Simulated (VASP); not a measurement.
# SnO (P4/nmm) in VASP: single point with LDA

Aim: the single point of SnO with LDA.

All numbers are computed with VASP 6.6.1; they aren't measurements. Logs are shortened: lines on timing, memory, paths and dates and some standing lists are left out, and cuts for length are marked.

### 1 The cell of the first run

The structure is tetragonal, space group P4/nmm (No. 129). The conventional cell has a = 3.799 Å, b = 3.799 Å, c = 4.841 Å, α = 90.00°, β = 90.00°, γ = 90.00°. Sn (site symmetry 4mm) has 4 O at 2.22 Å within 2.9 Å. O (site symmetry -4m2) has 4 Sn at 2.22 Å and 4 O at 2.69 Å within 2.9 Å.

### 2 Single point, LDA

INCAR

```
SYSTEM = SnO
ALGO     = Normal         ! electronic algorithm
EDIFF    = 1E-6           ! SCF threshold, eV
ENCUT    = 1340           ! plane-wave cutoff, eV
GGA      = CA             ! functional
GGA_COMPAT= .False.      
ISIF     = 2              ! what is computed and relaxed
ISMEAR   = 0              ! smearing method
LASPH    = .True.         ! aspherical terms in the spheres
LCHARG   = .False.        ! write CHGCAR
LREAL    = .False.        ! projectors in reciprocal space
LWAVE    = .False.        ! write WAVECAR
NBANDS   = 28             ! bands
NELM     = 120            ! most SCF steps
PREC     = Accurate       ! precision mode
SIGMA    = 0.1            ! smearing width, eV
```

KPOINTS

```
k-points
0
Gamma
  6 6 4
  0 0 0
```

POSCAR

```
SnO
1.0
    3.7986000000      0.0000000000      0.0000000000
    0.0000000000      3.7986000000      0.0000000000
    0.0000000000      0.0000000000      4.8408000000
Sn O
2 2
Direct
    0.5000000000      0.0000000000      0.2369000000
    0.0000000000      0.5000000000      0.7631000000
    0.0000000000      0.0000000000      0.0000000000
    0.5000000000      0.5000000000      0.0000000000
```

Potentials or basis: VASP PAW LDA potentials, release 64 (Sn_d, O_h).

Started as:

```console
cat potpaw_LDA.64/Sn_d/POTCAR potpaw_LDA.64/O_h/POTCAR > POTCAR
mpirun -np 1 vasp_std > vasp.out
```

OUTCAR:

```text
SYSTEM = SnO
   EDIFF = 1E-6
   ENCUT = 1340
   GGA = CA
   ISIF = 2
   ISMEAR = 0
   LASPH = .True.
   LREAL = .False.
   NELM = 120
   PREC = Accurate

 ion  position               nearest neighbor table
   1  0.500  0.000  0.237-   3 2.22   4 2.22   4 2.22   3 2.22   2 3.53   2 3.53   2 3.53   2 3.53
                             2 3.70   2 3.70   2 3.70   2 3.70
   2  0.000  0.500  0.763-   3 2.22   4 2.22   3 2.22   4 2.22   1 3.53   1 3.53   1 3.53   1 3.53
                             1 3.70   1 3.70   1 3.70   1 3.70
   3  0.000  0.000  0.000-   1 2.22   2 2.22   2 2.22   1 2.22
   4  0.500  0.500  0.000-   1 2.22   2 2.22   1 2.22   2 2.22

  LATTYP: Found a simple tetragonal cell.
 ALAT       =     3.7986000000
 C/A-ratio  =     1.2743642395

  Lattice vectors:

 A1 = (   3.7986000000,   0.0000000000,   0.0000000000)
 A2 = (   0.0000000000,   3.7986000000,   0.0000000000)
 A3 = (   0.0000000000,   0.0000000000,   4.8408000000)

Analysis of symmetry for initial positions (statically):
=====================================================================
 Subroutine PRICEL returns:
 Original cell was already a primitive cell.

 Routine SETGRP: Setting up the symmetry group for a
 simple tetragonal supercell.

 Subroutine GETGRP returns: Found 16 space group operations
 (whereof  8 operations were pure point group operations)
 out of a pool of 16 trial point group operations.

The static configuration has the point symmetry D_2d.
 The point group associated with its full space group is D_4h.

Analysis of symmetry for dynamics (positions and initial velocities):
=====================================================================
 Subroutine PRICEL returns:
 Original cell was already a primitive cell.

 Routine SETGRP: Setting up the symmetry group for a
 simple tetragonal supercell.

 Subroutine GETGRP returns: Found 16 space group operations
 (whereof  8 operations were pure point group operations)
 out of a pool of 16 trial point group operations.

The dynamic configuration has the point symmetry D_2d.
 The point group associated with its full space group is D_4h.

 Subroutine INISYM returns: Found 16 space group operations
 (whereof  8 operations are pure point group operations),
 and found     1 'primitive' translations

----------------------------------------------------------------------------------------

                                     Primitive cell

  volume of cell :      69.8497

  direct lattice vectors                    reciprocal lattice vectors
     3.798600000  0.000000000  0.000000000     0.263254883  0.000000000  0.000000000
     0.000000000  3.798600000  0.000000000     0.000000000  0.263254883  0.000000000
     0.000000000  0.000000000  4.840800000     0.000000000  0.000000000  0.206577425

  length of vectors
     3.798600000  3.798600000  4.840800000     0.263254883  0.263254883  0.206577425

  position of ions in fractional coordinates (direct lattice)
     0.500000000  0.000000000  0.236900000
     0.000000000  0.500000000  0.763100000
     0.000000000  0.000000000  0.000000000
     0.500000000  0.500000000  0.000000000

  ion indices of the primitive-cell ions
   primitive index   ion index
                 1           1
                 2           2
                 3           3
                 4           4

----------------------------------------------------------------------------------------

 KPOINTS: k-points

Automatic generation of k-mesh.
 Grid dimensions read from file:
 generate k-points for:    6    6    4

 Generating k-lattice:

  Cartesian coordinates                     Fractional coordinates (reciprocal lattice)
     0.043875814  0.000000000  0.000000000     0.166666667  0.000000000  0.000000000
     0.000000000  0.043875814  0.000000000     0.000000000  0.166666667  0.000000000
     0.000000000  0.000000000  0.051644356     0.000000000  0.000000000  0.250000000

  Length of vectors
     0.043875814  0.043875814  0.051644356

  Shift w.r.t. Gamma in fractional coordinates (k-lattice)
     0.000000000  0.000000000  0.000000000

 Subroutine IBZKPT returns following result:
 ===========================================

 Found     30 irreducible k-points:

 Following reciprocal coordinates:
            Coordinates               Weight
  0.000000  0.000000  0.000000      1.000000
  0.166667  0.000000  0.000000      4.000000
  0.333333  0.000000  0.000000      4.000000
  0.500000  0.000000  0.000000      2.000000
  0.166667  0.166667  0.000000      4.000000
  0.333333  0.166667  0.000000      8.000000
[... 16 lines left out ...]
  0.333333  0.000000  0.500000      4.000000
  0.500000  0.000000  0.500000      2.000000
 [... further k-points ...]
   k-points           NKPTS =     30   k-points in BZ     NKDIM =     30   number of bands    NBANDS=     28
   number of dos      NEDOS =    301   number of ions     NIONS =      4
   total plane-waves  NPLWV = 138240
   dimension x,y,z NGX =    48 NGY =   48 NGZ =   60
   dimension x,y,z NGXF=    96 NGYF=   96 NGZF=  120
   ions per type =               2   2
   NGX,Y,Z   is equivalent  to a cutoff of  21.01, 21.01, 20.61 a.u.
   NGXF,Y,Z  is equivalent  to a cutoff of  42.01, 42.01, 41.21 a.u.
 SYSTEM =  SnO
   PREC   = accura    normal or accurate (medium, high low for compatibility)
   ISTART =      0    job   : 0-new  1-cont  2-samecut
   ICHARG =      2    charge: 1-file 2-atom 10-const
   ISPIN  =      1    spin polarized calculation?
   LNONCOLLINEAR =      F non collinear calculations
   LSORBIT =      F    spin-orbit coupling
   LASPH  =      T    aspherical Exc in radial PAW
   ENCUT  = 1340.0 eV  98.49 Ry    9.92 a.u.  11.34 11.34 14.45*2*pi/ulx,y,z
   NELM   =    120;   NELMIN=  2; NELMDL= -5     # of ELM steps
   EDIFF  = 0.1E-05   stopping-criterion for ELM
   LREAL  =      F    real-space projection
   EDIFFG = 0.1E-04   stopping-criterion for IOM
   NSW    =      0    number of steps for IOM
   IBRION =     -1    ionic relax: 0-MD 1-quasi-New 2-CG
   NFREE  =      0    steps in history (QN), initial steepest desc. (CG)
   ISIF   =      2    stress and relaxation
   ISYM   =      2    0-nonsym 1-usesym 2-fastsym
   POTIM  = 0.5000    time-step for ionic-motion
   TEBEG  =    0.0;   TEEND  =   0.0 temperature during run
   PSTRESS=    0.0 pullay stress
   NELECT =      40.0000    total number of electrons
   NUPDOWN=      -1.0000    fix difference up-down
   EMIN   =  10.00;   EMAX   =-10.00  energy-range for DOS
   EFERMI =   0.00;   METHOD = LEGACY
   ISMEAR =     0;   SIGMA  =   0.10  broadening in eV -4-tet -1-fermi 0-gaus
   EFERMI_NEDOS =   21; number of points for ismear=-14 and -15
   IALGO  =     38    algorithm
   IMIX   =      4    mixing-type and parameters
     AMIX     =   0.40;   BMIX     =  1.00
     AMIX_MAG =   1.60;   BMIX_MAG =  1.00
  volume/ion in A,a.u.               =      17.46       117.84
  Fermi-wavevector in a.u.,A,eV,Ry     =   1.359482  2.569048 25.146163  1.848191
  Thomas-Fermi vector in A             =   2.486226
   LORBIT       =      0    0 simple, 1 ext, 2 COOP (PROOUT), +10 PAW based schemes
   GGA     = CA    functional components
   LHFCALC =     F    Hartree Fock is set to
   AEXX    =    0.0000 exact exchange contribution
   IVDW    =     0    specifies the selected vdW correction
   LEPSILON=     F    determine dielectric tensor
   LRPA    =     F    only Hartree local field effects (RPA)
 non-spin polarized calculation
 Gauss-broadening in eV      SIGMA  =   0.10
  energy-cutoff  :     1340.00
  volume of cell :       69.85
 maximum number of plane-waves:      7816
 NGX is ok and might be reduce to    48

 number of electron      40.0000002 magnetization

 Free energy of the ion-electron system (eV)
  ---------------------------------------------------
  ext. energy  EPLUGINS =         0.00000000
  ---------------------------------------------------
  free energy    TOTEN  =       -25.72893713 eV

  energy without entropy =      -25.72776667  energy(sigma->0) =      -25.72835190

 E-fermi :   7.1504     XC(G=0): -10.6802

 val. band max:        7.0820976022   @ k =   0.0000   0.0000   0.0000
 cond. band min:       7.2148026076   @ k =   0.5000   0.5000   0.0000
 fundamental gap:      0.1327050054
 Fermi energy:         7.1504428804

 k-point     1 :       0.0000    0.0000    0.0000
  band No.  band energies     occupation
      1     -14.7744      2.00000
      2     -14.3373      2.00000
      3     -14.3373      2.00000
      4     -14.3313      2.00000
      5     -14.2792      2.00000
      6     -14.2786      2.00000
[... 20 lines left out ...]
     27      13.8888      0.00000
     28      14.3028      0.00000

 k-point     2 :       0.1667    0.0000    0.0000
  band No.  band energies     occupation
      1     -14.7594      2.00000
      2     -14.3488      2.00000
      3     -14.3310      2.00000
      4     -14.3304      2.00000
      5     -14.2969      2.00000
      6     -14.2823      2.00000
[... 20 lines left out ...]
     27      14.1758      0.00000
     28      16.1605      0.00000

 k-point     3 :       0.3333    0.0000    0.0000
  band No.  band energies     occupation
      1     -14.7176      2.00000
      2     -14.5101      2.00000
      3     -14.3135      2.00000
      4     -14.3134      2.00000
      5     -14.2905      2.00000
      6     -14.2891      2.00000
[... 20 lines left out ...]
     27      14.6722      0.00000
     28      17.3560      0.00000

 k-point     4 :       0.5000    0.0000    0.0000
  band No.  band energies     occupation
      1     -14.6408      2.00000
      2     -14.6408      2.00000
      3     -14.2978      2.00000
      4     -14.2978      2.00000
      5     -14.2947      2.00000
      6     -14.2947      2.00000
[... 578 lines left out ...]
     27      15.2025      0.00000
     28      16.3799      0.00000

 k-point    23 :       0.3333    0.0000    0.5000
  band No.  band energies     occupation
      1     -14.7189      2.00000
      2     -14.5379      2.00000
      3     -14.3277      2.00000
      4     -14.3134      2.00000
      5     -14.2947      2.00000
      6     -14.2936      2.00000
[... 20 lines left out ...]
     27      15.4863      0.00000
     28      17.1804      0.00000

 k-point    24 :       0.5000    0.0000    0.5000
  band No.  band energies     occupation
      1     -14.6572      2.00000
      2     -14.6572      2.00000
      3     -14.3292      2.00000
      4     -14.3292      2.00000
      5     -14.2877      2.00000
      6     -14.2877      2.00000
[... 20 lines left out ...]
     27      16.0429      0.00000
     28      16.0429      0.00000

 [... further k-points ...]

------------------------ aborting loop because EDIFF is reached ----------------------------------------

  FORCE on cell =-STRESS in cart. coord.  units (eV):
  Direction    XX          YY          ZZ          XY          YZ          ZX
  --------------------------------------------------------------------------------------
  -------------------------------------------------------------------------------------
  Total       -0.9440291     -0.9440291     -0.7880601      0.0000000      0.0000000      0.0000000
  in kB      -21.6536784    -21.6536784    -18.0761375      0.0000000      0.0000000      0.0000000
  external PRESSURE =     -20.4611648 kB  Pullay stress =       0.0000000 kB

 VOLUME and BASIS-vectors are now :
 -----------------------------------------------------------------------------
  energy-cutoff  :     1340.00
  volume of cell :       69.85
      direct lattice vectors                 reciprocal lattice vectors
     3.798600000  0.000000000  0.000000000     0.263254883  0.000000000  0.000000000
     0.000000000  3.798600000  0.000000000     0.000000000  0.263254883  0.000000000
     0.000000000  0.000000000  4.840800000     0.000000000  0.000000000  0.206577425

 POSITION                                       TOTAL-FORCE (eV/Angst)
 -----------------------------------------------------------------------------------
      1.89930      0.00000      1.14679         0.000000     -0.000000     -0.000917
      0.00000      1.89930      3.69401         0.000000      0.000000      0.000917
      0.00000      0.00000      0.00000         0.000000     -0.000000      0.000000
      1.89930      1.89930      0.00000         0.000000     -0.000000      0.000000
 -----------------------------------------------------------------------------------
    total drift:                                0.000000      0.000000      0.000000

  FREE ENERGIE OF THE ION-ELECTRON SYSTEM (eV)
  ---------------------------------------------------
  free  energy   TOTEN  =       -25.7289371268 eV

  energy  without entropy=      -25.7277666746  energy(sigma->0) =      -25.72835190
```

Run time: 2 min. Hardware: 1 thread of Intel Xeon 6975P-C (Granite Rapids), shared host; peak memory 0.39 GiB.

Results:

```yaml
Free_energy: -25.7289 eV
Pressure: -2.0 GPa
Band_gap_on_the_k_mesh: 0.13 eV (least direct gap 1.98 eV)
```

Stress tensor (GPa, compression positive):
```
-2.17  0.00  0.00
 0.00 -2.17  0.00
 0.00  0.00 -1.81
```

Caveat: semilocal functionals underestimate gaps, and a narrow one can read as zero; spin-orbit coupling is left out, which moves the levels of the heavy elements.
